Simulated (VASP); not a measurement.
# MoS2 (P6_3/mmc) in VASP: single point with HSE06

Aim: the single point of MoS2 with HSE06.

All numbers are computed with VASP 6.6.1; they aren't measurements. Logs are shortened: lines on timing, memory, paths and dates and some standing lists are left out, and cuts for length are marked.

### Step 1. The cell of the first run

Symmetry: P6_3/mmc, No. 194, hexagonal system. The conventional cell has a = 3.173 Å, b = 3.173 Å, c = 12.436 Å, α = 90.00°, β = 90.00°, γ = 120.00°. Mo (site symmetry -6m2) has 6 S at 2.40 Å and 6 Mo at 3.17 Å within 3.2 Å. S (site symmetry 3m) has 3 Mo at 2.40 Å and 7 S at 3.11 to 3.17 Å within 3.2 Å.

### Step 2. Single point, HSE06

Input file POSCAR:

```
MoS2
1.0
    3.1730194941      0.0000000000      0.0000000000
   -1.5865097470      2.7479154886      0.0000000000
    0.0000000000      0.0000000000     12.4359056939
Mo S
2 4
Direct
    0.3333333333      0.6666666667      0.2500000000
    0.6666666667      0.3333333333      0.7500000000
    0.3333333333      0.6666666667      0.6249005388
    0.6666666667      0.3333333333      0.1249005388
    0.3333333333      0.6666666667      0.8750994612
    0.6666666667      0.3333333333      0.3750994612
```

Input file INCAR.step1:

```
SYSTEM = MoS2
  ALGO = Normal
  EDIFF = 1E-5
  ENCUT = 520
  GGA = PE
  ISIF = 2
  ISMEAR = 0
  KPAR = 4
  LASPH = .True.
  LCHARG = .False.
  LREAL = .False.
  LWAVE = .True.
  NBANDS = 35
  NELM = 100
  PREC = Accurate
  SIGMA = 0.01
```

Input file INCAR.step2:

```
SYSTEM = MoS2
  ALGO = Normal
  EDIFF = 1E-6
  ENCUT = 520
  GGA = PE
  HFSCREEN = 0.2079
  ISIF = 2
  ISMEAR = 0
  ISTART = 1
  KPAR = 4
  LASPH = .True.
  LCHARG = .False.
  LHFCALC = .True.
  LREAL = .False.
  LWAVE = .False.
  NBANDS = 35
  NELM = 100
  PREC = Accurate
  PRECFOCK = Fast
  SIGMA = 0.01
```

Input file KPOINTS:

```
k-points
0
Gamma
  6 6 2
  0 0 0
```

Potentials or basis: VASP PAW PBE potentials, release 64 (Mo_sv, S).

Launch:

```bash
$ cat potpaw_PBE.64/Mo_sv/POTCAR potpaw_PBE.64/S/POTCAR > POTCAR
$ cp INCAR.step1 INCAR
$ mpirun -np 4 vasp_std > vasp.out
$ cp INCAR.step2 INCAR
$ mpirun -np 4 vasp_std > vasp.out
```

OUTCAR:

```text
SYSTEM = MoS2
   EDIFF = 1E-6
   ENCUT = 520
   GGA = PE
   HFSCREEN = 0.2079
   ISIF = 2
   ISMEAR = 0
   ISTART = 1
   LASPH = .True.
   LHFCALC = .True.
   LREAL = .False.
   NELM = 100
   PREC = Accurate
   PRECFOCK = Fast

 ion  position               nearest neighbor table
   1  0.333  0.667  0.250-   4 2.40   6 2.40   4 2.40   6 2.40   4 2.40   6 2.40
   2  0.667  0.333  0.750-   3 2.40   5 2.40   3 2.40   5 2.40   3 2.40   5 2.40
   3  0.333  0.667  0.625-   2 2.40   2 2.40   2 2.40
   4  0.667  0.333  0.125-   1 2.40   1 2.40   1 2.40
   5  0.333  0.667  0.875-   2 2.40   2 2.40   2 2.40
   6  0.667  0.333  0.375-   1 2.40   1 2.40   1 2.40

  LATTYP: Found a hexagonal cell.
 ALAT       =     3.1730194941
 C/A-ratio  =     3.9192654558

  Lattice vectors:

 A1 = (   3.1730194941,   0.0000000000,   0.0000000000)
 A2 = (  -1.5865097470,   2.7479154886,   0.0000000000)
 A3 = (   0.0000000000,   0.0000000000,  12.4359056939)

Analysis of symmetry for initial positions (statically):
=====================================================================
 Subroutine PRICEL returns:
 Original cell was already a primitive cell.

 Routine SETGRP: Setting up the symmetry group for a
 hexagonal supercell.

 Subroutine GETGRP returns: Found 24 space group operations
 (whereof 12 operations were pure point group operations)
 out of a pool of 24 trial point group operations.

The static configuration has the point symmetry D_3d.
 The point group associated with its full space group is D_6h.

Analysis of symmetry for dynamics (positions and initial velocities):
=====================================================================
 Subroutine PRICEL returns:
 Original cell was already a primitive cell.

 Routine SETGRP: Setting up the symmetry group for a
 hexagonal supercell.

 Subroutine GETGRP returns: Found 24 space group operations
 (whereof 12 operations were pure point group operations)
 out of a pool of 24 trial point group operations.

The dynamic configuration has the point symmetry D_3d.
 The point group associated with its full space group is D_6h.

 Subroutine INISYM returns: Found 24 space group operations
 (whereof 12 operations are pure point group operations),
 and found     1 'primitive' translations

----------------------------------------------------------------------------------------

                                     Primitive cell

  volume of cell :     108.4310

  direct lattice vectors                    reciprocal lattice vectors
     3.173019494  0.000000000  0.000000000     0.315157219  0.181956105  0.000000000
    -1.586509747  2.747915489  0.000000000     0.000000000  0.363912211  0.000000000
     0.000000000  0.000000000 12.435905694     0.000000000  0.000000000  0.080412318

  length of vectors
     3.173019494  3.173019494 12.435905694     0.363912211  0.363912211  0.080412318

  position of ions in fractional coordinates (direct lattice)
     0.333333333  0.666666667  0.250000000
     0.666666667  0.333333333  0.750000000
     0.333333333  0.666666667  0.624900539
     0.666666667  0.333333333  0.124900539
     0.333333333  0.666666667  0.875099461
     0.666666667  0.333333333  0.375099461

  ion indices of the primitive-cell ions
   primitive index   ion index
                 1           1
                 2           2
                 3           3
                 4           4
                 5           5
                 6           6

----------------------------------------------------------------------------------------

 KPOINTS: k-points

Automatic generation of k-mesh.
 Grid dimensions read from file:
 generate k-points for:    6    6    2

 Generating k-lattice:

  Cartesian coordinates                     Fractional coordinates (reciprocal lattice)
     0.052526203  0.030326018  0.000000000     0.166666667 -0.000000000  0.000000000
     0.000000000  0.060652035  0.000000000     0.000000000  0.166666667  0.000000000
     0.000000000  0.000000000  0.040206159     0.000000000  0.000000000  0.500000000

  Length of vectors
     0.060652035  0.060652035  0.040206159

  Shift w.r.t. Gamma in fractional coordinates (k-lattice)
     0.000000000  0.000000000  0.000000000

 Subroutine IBZKPT returns following result:
 ===========================================

 Found     14 irreducible k-points:

 Following reciprocal coordinates:
            Coordinates               Weight
  0.000000  0.000000  0.000000      1.000000
  0.166667  0.000000  0.000000      6.000000
  0.333333 -0.000000  0.000000      6.000000
  0.500000 -0.000000  0.000000      3.000000
  0.166667  0.166667  0.000000      6.000000
  0.333333  0.166667  0.000000     12.000000
  0.333333  0.333333  0.000000      2.000000
  0.000000  0.000000  0.500000      1.000000
  0.166667  0.000000  0.500000      6.000000
  0.333333 -0.000000  0.500000      6.000000
  0.500000 -0.000000  0.500000      3.000000
  0.166667  0.166667  0.500000      6.000000
  0.333333  0.166667  0.500000     12.000000
  0.333333  0.333333  0.500000      2.000000
   k-points           NKPTS =     14   k-points in BZ     NKDIM =     72   number of bands    NBANDS=     35
   number of dos      NEDOS =    301   number of ions     NIONS =      6
   total plane-waves  NPLWV =  55296
   dimension x,y,z NGX =    24 NGY =   24 NGZ =   96
   dimension x,y,z NGXF=    48 NGYF=   48 NGZF=  192
   ions per type =               2   4
   NGX,Y,Z   is equivalent  to a cutoff of  12.57, 12.57, 12.83 a.u.
   NGXF,Y,Z  is equivalent  to a cutoff of  25.15, 25.15, 25.67 a.u.
 SYSTEM =  MoS2
   PREC   = accura    normal or accurate (medium, high low for compatibility)
   ISTART =      1    job   : 0-new  1-cont  2-samecut
   ICHARG =      0    charge: 1-file 2-atom 10-const
   ISPIN  =      1    spin polarized calculation?
   LNONCOLLINEAR =      F non collinear calculations
   LSORBIT =      F    spin-orbit coupling
   LASPH  =      T    aspherical Exc in radial PAW
   ENCUT  =  520.0 eV  38.22 Ry    6.18 a.u.   5.90  5.90 23.12*2*pi/ulx,y,z
   NELM   =    100;   NELMIN=  2; NELMDL=  0     # of ELM steps
   EDIFF  = 0.1E-05   stopping-criterion for ELM
   LREAL  =      F    real-space projection
   EDIFFG = 0.1E-04   stopping-criterion for IOM
   NSW    =      0    number of steps for IOM
   IBRION =     -1    ionic relax: 0-MD 1-quasi-New 2-CG
   NFREE  =      0    steps in history (QN), initial steepest desc. (CG)
   ISIF   =      2    stress and relaxation
   ISYM   =      3    0-nonsym 1-usesym 2-fastsym
   POTIM  = 0.5000    time-step for ionic-motion
   TEBEG  =    0.0;   TEEND  =   0.0 temperature during run
   PSTRESS=    0.0 pullay stress
   NELECT =      52.0000    total number of electrons
   NUPDOWN=      -1.0000    fix difference up-down
   EMIN   =  10.00;   EMAX   =-10.00  energy-range for DOS
   EFERMI =   0.00;   METHOD = LEGACY
   ISMEAR =     0;   SIGMA  =   0.01  broadening in eV -4-tet -1-fermi 0-gaus
   EFERMI_NEDOS =   21; number of points for ismear=-14 and -15
   IALGO  =     38    algorithm
   IMIX   =      1    mixing-type and parameters
     AMIX     =   0.40;   BMIX     =  1.00
     AMIX_MAG =   1.60;   BMIX_MAG =  1.00
  volume/ion in A,a.u.               =      18.07       121.95
  Fermi-wavevector in a.u.,A,eV,Ry     =   1.281420  2.421532 22.341266  1.642037
  Thomas-Fermi vector in A             =   2.413791
   LORBIT       =      0    0 simple, 1 ext, 2 COOP (PROOUT), +10 PAW based schemes
   GGA     = PE    functional components
   LHFCALC =     T    Hartree Fock is set to
   PRECFOCK=fast      Normal, Fast or Accurate (Low or Medium for compatibility)
   ENCUT4O =  -1.0   cutoff for four orbital integrals eV
   NKREDX  =     1    reduce k-point grid by
   NKREDY  =     1    reduce k-point grid by
   NKREDZ  =     1    reduce k-point grid by
   AEXX    =    0.2500 exact exchange contribution
   HFSCREEN=    0.2079 screening length (either q_TF or 0.3 A-1)
   HFSCREENC=   0.2079 screening length for correlation (either q_TF or 0.3 A-1)
   ENCUTFOCK=  -1.0 apply spherical cutoff to Coloumb kernel
   IVDW    =     0    specifies the selected vdW correction
   LEPSILON=     F    determine dielectric tensor
   LRPA    =     F    only Hartree local field effects (RPA)
 non-spin polarized calculation
 Gauss-broadening in eV      SIGMA  =   0.01
  energy-cutoff  :      520.00
  volume of cell :      108.43
 maximum number of plane-waves:      2944
 NGX is ok and might be reduce to    24

 number of electron      51.9999999 magnetization

 Free energy of the ion-electron system (eV)
  ---------------------------------------------------
  ext. energy  EPLUGINS =         0.00000000
  ---------------------------------------------------
  free energy    TOTEN  =       -52.28533641 eV

  energy without entropy =      -52.28533641  energy(sigma->0) =      -52.28533641

 E-fermi :   7.0347     XC(G=0):  -8.8530

 val. band max:        6.9452182561   @ k =   0.0000   0.0000   0.0000
 cond. band min:       8.4424156910   @ k =   0.3333   0.3333   0.0000
 fundamental gap:      1.4971974349
 Fermi energy:         7.0347154111

 k-point     1 :       0.0000    0.0000    0.0000
  band No.  band energies     occupation
      1     -58.5940      2.00000
      2     -58.5939      2.00000
      3     -31.3246      2.00000
      4     -31.3244      2.00000
      5     -31.0700      2.00000
      6     -31.0700      2.00000
[... 27 lines left out ...]
     34      10.1363      0.00000
     35      13.3510      0.00000

 k-point     2 :       0.1667    0.0000    0.0000
  band No.  band energies     occupation
      1     -58.5823      2.00000
      2     -58.5822      2.00000
      3     -31.3014      2.00000
      4     -31.3012      2.00000
      5     -31.1893      2.00000
      6     -31.1893      2.00000
[... 27 lines left out ...]
     34      10.5375      0.00000
     35      14.9372      0.00000

 k-point     3 :       0.3333   -0.0000    0.0000
  band No.  band energies     occupation
      1     -58.5588      2.00000
      2     -58.5588      2.00000
      3     -31.4220      2.00000
      4     -31.4219      2.00000
      5     -31.2545      2.00000
      6     -31.2543      2.00000
[... 27 lines left out ...]
     34      11.4748      0.00000
     35      14.6242      0.00000

 k-point     4 :       0.5000   -0.0000    0.0000
  band No.  band energies     occupation
      1     -58.5470      2.00000
      2     -58.5470      2.00000
      3     -31.5356      2.00000
      4     -31.5355      2.00000
      5     -31.2307      2.00000
      6     -31.2305      2.00000
[... 27 lines left out ...]
     34      11.7720      0.00000
     35      13.1497      0.00000

 k-point     5 :       0.1667    0.1667    0.0000
  band No.  band energies     occupation
      1     -58.5647      2.00000
      2     -58.5646      2.00000
      3     -31.3423      2.00000
      4     -31.3423      2.00000
      5     -31.2663      2.00000
      6     -31.2661      2.00000
[... 258 lines left out ...]
 k-point    12 :       0.1667    0.1667    0.5000
  band No.  band energies     occupation
      1     -58.5647      2.00000
      2     -58.5646      2.00000
      3     -31.3423      2.00000
      4     -31.3423      2.00000
      5     -31.2662      2.00000
      6     -31.2662      2.00000
[... 27 lines left out ...]
     34      11.4653      0.00000
     35      15.9333      0.00000

 k-point    13 :       0.3333    0.1667    0.5000
  band No.  band energies     occupation
      1     -58.5470      2.00000
      2     -58.5470      2.00000
      3     -31.4766      2.00000
      4     -31.4766      2.00000
      5     -31.2388      2.00000
      6     -31.2388      2.00000
[... 27 lines left out ...]
     34      11.7187      0.00000
     35      14.4593      0.00000

 k-point    14 :       0.3333    0.3333    0.5000
  band No.  band energies     occupation
      1     -58.5411      2.00000
      2     -58.5411      2.00000
      3     -31.4114      2.00000
      4     -31.4114      2.00000
      5     -31.3758      2.00000
      6     -31.3758      2.00000
[... 27 lines left out ...]
     34      12.1565      0.00000
     35      14.5017      0.00000

------------------------ aborting loop because EDIFF is reached ----------------------------------------

  FORCE on cell =-STRESS in cart. coord.  units (eV):
  Direction    XX          YY          ZZ          XY          YZ          ZX
  --------------------------------------------------------------------------------------
  -------------------------------------------------------------------------------------
  Total       -2.0188009     -2.0188009     -1.2384026     -0.0000000     -0.0000000      0.0000000
  in kB      -29.8298132    -29.8298132    -18.2986439     -0.0000000     -0.0000000      0.0000000
  external PRESSURE =     -25.9860901 kB  Pullay stress =       0.0000000 kB

 VOLUME and BASIS-vectors are now :
 -----------------------------------------------------------------------------
  energy-cutoff  :      520.00
  volume of cell :      108.43
      direct lattice vectors                 reciprocal lattice vectors
     3.173019494  0.000000000  0.000000000     0.315157219  0.181956105  0.000000000
    -1.586509747  2.747915489  0.000000000     0.000000000  0.363912211  0.000000000
     0.000000000  0.000000000 12.435905694     0.000000000  0.000000000  0.080412318

 POSITION                                       TOTAL-FORCE (eV/Angst)
 -----------------------------------------------------------------------------------
     -0.00000      1.83194      3.10898         0.000000      0.000000      0.000000
      1.58651      0.91597      9.32693        -0.000000      0.000000      0.000000
     -0.00000      1.83194      7.77120         0.000000      0.000000      0.433921
      1.58651      0.91597      1.55325        -0.000000     -0.000000      0.433921
     -0.00000      1.83194     10.88265         0.000000      0.000000     -0.433921
      1.58651      0.91597      4.66470         0.000000     -0.000000     -0.433921
 -----------------------------------------------------------------------------------
    total drift:                                0.000000     -0.000000      0.000000

  FREE ENERGIE OF THE ION-ELECTRON SYSTEM (eV)
  ---------------------------------------------------
  free  energy   TOTEN  =       -52.2853364086 eV

  energy  without entropy=      -52.2853364086  energy(sigma->0) =      -52.28533641
```

Wall time 25 min (4 MPI ranks of Intel Xeon Platinum 8259CL at 2.50GHz (Skylake/Cascade Lake), shared host); peak memory 0.37 GiB.

What came out:

```
Free energy            : -52.2853 eV
Pressure               : -2.6 GPa
Largest force          : 0.434 eV/Å
Band gap on the k mesh : 1.50 eV (least direct gap 2.09 eV)
```

Forces on the atoms (eV/Å):
```
Mo   0.000  0.000  0.000
Mo   0.000  0.000  0.000
S    0.000  0.000  0.434
S    0.000  0.000  0.434
S    0.000  0.000 -0.434
S    0.000  0.000 -0.434
```

Stress tensor (GPa, compression positive):
```
-2.98  0.00  0.00
 0.00 -2.98  0.00
 0.00  0.00 -1.83
```

Caveat: the PAW data sets were made with another functional, which shifts forces and pressure a little; this functional lacks dispersion, which binds layers or chains, so the pressure and a relaxed spacing across them are unreliable. A k mesh can miss the band edges.
